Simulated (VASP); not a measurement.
# TaN (Cmc2_1) in VASP: further runs, part 2 of 2

VASP 6.6.1.

## 4. Single point, PBE

File INCAR:

```
SYSTEM = TaN
ALGO     = Fast           ! electronic algorithm
EDIFF    = 1E-6           ! SCF threshold, eV
ENCUT    = 520            ! plane-wave cutoff, eV
GGA      = PE             ! functional
ISIF     = 2              ! what is computed and relaxed
ISMEAR   = 0              ! smearing method
LASPH    = .True.         ! aspherical terms in the spheres
LCHARG   = .True.         ! write CHGCAR
LELF     = .True.         ! ELF
LREAL    = .False.        ! projectors in reciprocal space
LVHAR    = .True.       
LWAVE    = .False.        ! write WAVECAR
NBANDS   = 24             ! bands
NELM     = 100            ! most SCF steps
PREC     = Accurate       ! precision mode
SIGMA    = 0.15           ! smearing width, eV
```

File KPOINTS:

```
k-points
0
Gamma
  15 15 8
  0 0 0
```

File POSCAR:

```
TaN
1.0
    2.9155509360      0.0000000000      0.0000000000
   -1.4577754680      2.9343910972      0.0000000000
    0.0000000000      0.0000000000      6.1026334485
Ta N
2 2
Direct
    0.3333333333      0.6666666667      0.0304880884
    0.6666666667      0.3333333333      0.5304880884
    0.3333333333      0.6666666667      0.3545119116
    0.6666666667      0.3333333333      0.8545119116
```

Potentials or basis: VASP PAW PBE potentials, release 64 (Ta_pv, N).

On the command line:

```sh
cat potpaw_PBE.64/Ta_pv/POTCAR potpaw_PBE.64/N/POTCAR > POTCAR
mpirun -np 1 vasp_std > vasp.out
```

OUTCAR:

```text
SYSTEM = TaN
   EDIFF = 1E-6
   ENCUT = 520
   GGA = PE
   ISIF = 2
   ISMEAR = 0
   LASPH = .True.
   LREAL = .False.
   NELM = 100
   PREC = Accurate

 ion  position               nearest neighbor table
   1  0.333  0.667  0.030-   3 1.98   4 2.06   4 2.06   4 2.23   2 3.52   2 3.52   2 3.52   2 3.52

   2  0.667  0.333  0.530-   4 1.98   3 2.06   3 2.06   3 2.23   1 3.52   1 3.52   1 3.52   1 3.52

   3  0.333  0.667  0.355-   1 1.98   2 2.06   2 2.06   2 2.23
   4  0.667  0.333  0.855-   2 1.98   1 2.06   1 2.06   1 2.23

  LATTYP: Found a base centered orthorhombic cell.
 ALAT       =     2.9155509360
 B/A-ratio  =     2.0129239115
 C/A-ratio  =     2.0931321669

  Lattice vectors:

 A1 = (   1.4577754680,  -2.9343910972,   0.0000000000)
 A2 = (   1.4577754680,   2.9343910972,   0.0000000000)
 A3 = (   0.0000000000,   0.0000000000,   6.1026334485)

Analysis of symmetry for initial positions (statically):
=====================================================================
 Subroutine PRICEL returns:
 Original cell was already a primitive cell.

 Routine SETGRP: Setting up the symmetry group for a
 base centered orthorhombic supercell.

 Subroutine GETGRP returns: Found  4 space group operations
 (whereof  2 operations were pure point group operations)
 out of a pool of  8 trial point group operations.

The static configuration has the point symmetry C_1h.
 The point group associated with its full space group is C_2v.

Analysis of symmetry for dynamics (positions and initial velocities):
=====================================================================
 Subroutine PRICEL returns:
 Original cell was already a primitive cell.

 Routine SETGRP: Setting up the symmetry group for a
 base centered orthorhombic supercell.

 Subroutine GETGRP returns: Found  4 space group operations
 (whereof  2 operations were pure point group operations)
 out of a pool of  8 trial point group operations.

The dynamic configuration has the point symmetry C_1h.
 The point group associated with its full space group is C_2v.

 Subroutine INISYM returns: Found  4 space group operations
 (whereof  2 operations are pure point group operations),
 and found     1 'primitive' translations

----------------------------------------------------------------------------------------

                                     Primitive cell

  volume of cell :      52.2103

  direct lattice vectors                    reciprocal lattice vectors
     2.915550936  0.000000000  0.000000000     0.342988348  0.170393101  0.000000000
    -1.457775468  2.934391097  0.000000000     0.000000000  0.340786203  0.000000000
     0.000000000  0.000000000  6.102633448     0.000000000  0.000000000  0.163863684

  length of vectors
     2.915550936  3.276547028  6.102633448     0.382981483  0.340786203  0.163863684

  position of ions in fractional coordinates (direct lattice)
     0.333333333  0.666666667  0.030488088
     0.666666667  0.333333333  0.530488088
     0.333333333  0.666666667  0.354511912
     0.666666667  0.333333333  0.854511912

  ion indices of the primitive-cell ions
   primitive index   ion index
                 1           1
[... 27 lines left out ...]

 Found    320 irreducible k-points:

 Following reciprocal coordinates:
            Coordinates               Weight
  0.000000  0.000000  0.000000      1.000000
  0.066667  0.000000  0.000000      4.000000
  0.133333 -0.000000  0.000000      4.000000
  0.200000  0.000000  0.000000      4.000000
  0.266667 -0.000000  0.000000      4.000000
  0.333333  0.000000  0.000000      4.000000
[... 16 lines left out ...]
  0.000000  0.133333  0.000000      2.000000
  0.066667  0.133333  0.000000      4.000000
 [... further k-points ...]
   k-points           NKPTS =    320   k-points in BZ     NKDIM =    320   number of bands    NBANDS=     24
   number of dos      NEDOS =    301   number of ions     NIONS =      4
   total plane-waves  NPLWV =  27648
   dimension x,y,z NGX =    24 NGY =   24 NGZ =   48
   dimension x,y,z NGXF=    48 NGYF=   48 NGZF=   96
   ions per type =               2   2
   NGX,Y,Z   is equivalent  to a cutoff of  13.68, 12.18, 13.08 a.u.
   NGXF,Y,Z  is equivalent  to a cutoff of  27.37, 24.35, 26.15 a.u.
 SYSTEM =  TaN
   PREC   = accura    normal or accurate (medium, high low for compatibility)
   ISTART =      0    job   : 0-new  1-cont  2-samecut
   ICHARG =      2    charge: 1-file 2-atom 10-const
   ISPIN  =      1    spin polarized calculation?
   LNONCOLLINEAR =      F non collinear calculations
   LSORBIT =      F    spin-orbit coupling
   LASPH  =      T    aspherical Exc in radial PAW
   ENCUT  =  520.0 eV  38.22 Ry    6.18 a.u.   5.42  6.09 11.35*2*pi/ulx,y,z
   NELM   =    100;   NELMIN=  2; NELMDL= -5     # of ELM steps
   EDIFF  = 0.1E-05   stopping-criterion for ELM
   LREAL  =      F    real-space projection
   EDIFFG = 0.1E-04   stopping-criterion for IOM
   NSW    =      0    number of steps for IOM
   IBRION =     -1    ionic relax: 0-MD 1-quasi-New 2-CG
   NFREE  =      0    steps in history (QN), initial steepest desc. (CG)
   ISIF   =      2    stress and relaxation
   ISYM   =      2    0-nonsym 1-usesym 2-fastsym
   POTIM  = 0.5000    time-step for ionic-motion
   TEBEG  =    0.0;   TEEND  =   0.0 temperature during run
   PSTRESS=    0.0 pullay stress
   NELECT =      32.0000    total number of electrons
   NUPDOWN=      -1.0000    fix difference up-down
   EMIN   =  10.00;   EMAX   =-10.00  energy-range for DOS
   EFERMI =   0.00;   METHOD = LEGACY
   ISMEAR =     0;   SIGMA  =   0.15  broadening in eV -4-tet -1-fermi 0-gaus
   EFERMI_NEDOS =   21; number of points for ismear=-14 and -15
   IALGO  =     68    algorithm
   IMIX   =      4    mixing-type and parameters
     AMIX     =   0.40;   BMIX     =  1.00
     AMIX_MAG =   1.60;   BMIX_MAG =  1.00
  volume/ion in A,a.u.               =      13.05        88.08
  Fermi-wavevector in a.u.,A,eV,Ry     =   1.390613  2.627877 26.310996  1.933804
  Thomas-Fermi vector in A             =   2.514531
   LORBIT       =      0    0 simple, 1 ext, 2 COOP (PROOUT), +10 PAW based schemes
   GGA     = PE    functional components
   LHFCALC =     F    Hartree Fock is set to
   AEXX    =    0.0000 exact exchange contribution
   IVDW    =     0    specifies the selected vdW correction
   LEPSILON=     F    determine dielectric tensor
   LRPA    =     F    only Hartree local field effects (RPA)
 non-spin polarized calculation
 RMM-DIIS sequential band-by-band and
 Gauss-broadening in eV      SIGMA  =   0.15
  energy-cutoff  :      520.00
  volume of cell :       52.21
 maximum number of plane-waves:      1434
 NGX is ok and might be reduce to    24

 number of electron      32.0000002 magnetization

 Free energy of the ion-electron system (eV)
  ---------------------------------------------------
  ext. energy  EPLUGINS =         0.00000000
  ---------------------------------------------------
  free energy    TOTEN  =       -42.91459172 eV

  energy without entropy =      -42.90375481  energy(sigma->0) =      -42.90917327

 E-fermi :   6.2935     XC(G=0): -12.1193

 val. band max:        6.2840187879   @ k =  -0.1333   0.0667   0.5000
 cond. band min:       6.3015445825   @ k =   0.0667   0.0667   0.1250
 fundamental gap:      0.0175257946
 Fermi energy:         6.2935436762

 k-point     1 :       0.0000    0.0000    0.0000
  band No.  band energies     occupation
      1     -29.0933      2.00000
      2     -28.7619      2.00000
      3     -28.6107      2.00000
      4     -28.5867      2.00000
      5     -28.3593      2.00000
      6     -28.3316      2.00000
[... 637 lines left out ...]
     23      11.9456      0.00000
     24      13.1750      0.00000

 [... further k-points ...]

------------------------ aborting loop because EDIFF is reached ----------------------------------------

  FORCE on cell =-STRESS in cart. coord.  units (eV):
  Direction    XX          YY          ZZ          XY          YZ          ZX
  --------------------------------------------------------------------------------------
  -------------------------------------------------------------------------------------
  Total        8.0104057     -4.2064170      0.7536577      0.0000000      0.0000000      0.0000000
  in kB      245.8154534   -129.0823870     23.1275063      0.0000000      0.0000000      0.0000000
  external PRESSURE =      46.6201909 kB  Pullay stress =       0.0000000 kB

 VOLUME and BASIS-vectors are now :
 -----------------------------------------------------------------------------
  energy-cutoff  :      520.00
  volume of cell :       52.21
      direct lattice vectors                 reciprocal lattice vectors
     2.915550936  0.000000000  0.000000000     0.342988348  0.170393101  0.000000000
    -1.457775468  2.934391097  0.000000000     0.000000000  0.340786203  0.000000000
     0.000000000  0.000000000  6.102633448     0.000000000  0.000000000  0.163863684

 POSITION                                       TOTAL-FORCE (eV/Angst)
 -----------------------------------------------------------------------------------
     -0.00000      1.95626      0.18606        -0.000000      1.056542      0.104298
      1.45778      0.97813      3.23737         0.000000     -1.056542      0.104298
     -0.00000      1.95626      2.16346         0.000000      1.025582     -0.104298
      1.45778      0.97813      5.21477         0.000000     -1.025582     -0.104298
 -----------------------------------------------------------------------------------
    total drift:                               -0.000000      0.000000     -0.000504

  FREE ENERGIE OF THE ION-ELECTRON SYSTEM (eV)
  ---------------------------------------------------
  free  energy   TOTEN  =       -42.9145917240 eV

  energy  without entropy=      -42.9037548067  energy(sigma->0) =      -42.90917327
```

Wall time 8.4 min (1 thread of Oxide Virtual Turin-like, shared host); peak memory 0.39 GiB.

Results:

```
Free energy            : -42.9146 eV
Pressure               : 4.7 GPa
Largest force          : 1.062 eV/Å
Band gap on the k mesh : zero (bands 16 and 17 overlap by 0.45 eV)
```

Forces in eV/Å, atoms in the order of the input:
```
Ta   0.000  1.057  0.104
Ta   0.000 -1.057  0.104
N    0.000  1.026 -0.104
N    0.000 -1.026 -0.104
```

Levels at points of the mesh, in eV from the Fermi level:
```csv
k point,band 12,band 13,band 14,band 15,band 16,band 17,band 18,band 19,band 20,band 21
"(0.00, 0.00, 0.00)",-4.82,-4.57,-3.58,-0.86,-0.78,-0.26,1.39,1.99,2.29,2.89
"(0.00, 0.00, 0.50)",-5.24,-4.13,-4.13,-0.10,-0.10,0.88,0.88,2.06,2.06,3.86
```

Caveat: the cell differs from its parent crystal (strain +e along x and -e along y -0.0750, strain +e along z and -e/2 along x and y +0.0000); the stress differs along the axes, from -13 to 25 GPa; spin-orbit coupling is left out, which moves the levels of the heavy elements; forces of over 1 eV/Å act on the atoms, so gaps and moduli don't describe the material at rest.

## 5. The runs side by side

| cell | gap on the mesh (eV) | pressure (GPa) | largest force (eV/Å) |
| --- | --- | --- | --- |
| a = 3.388, b = 2.710, c = 7.018 Å, angles 90.0, 90.0, 128.7°, 4 atoms | none | 21.7 | 3.77 |
| a = 2.443, b = 3.178, c = 7.018 Å, angles 90.0, 90.0, 112.6°, 4 atoms | none | 24.9 | 2.68 |
| a = 2.916, b = 3.277, c = 6.103 Å, angles 90.0, 90.0, 116.4°, 4 atoms | none | 4.7 | 1.06 |

Alike in all rows: task single point; level PBE; potentials or basis VASP PAW PBE potentials, release 64 (Ta_pv, N); no spin polarisation; k mesh 15 × 15 × 8; cutoff (eV) 520; smearing gaussian 0.15 eV.

Caveats: spin-orbit coupling is left out, which moves the levels of the heavy elements; forces of over 1 eV/Å act on the atoms, so gaps and moduli don't describe the material at rest; the stress differs along the axes, from -23 to 77 GPa (at least some runs); the stress differs along the axes, from -30 to 109 GPa (at least some runs); the stress differs along the axes, from -13 to 25 GPa (at least some runs).

Total energies depend on the potentials used, so only differences within one code and one set of settings carry meaning.
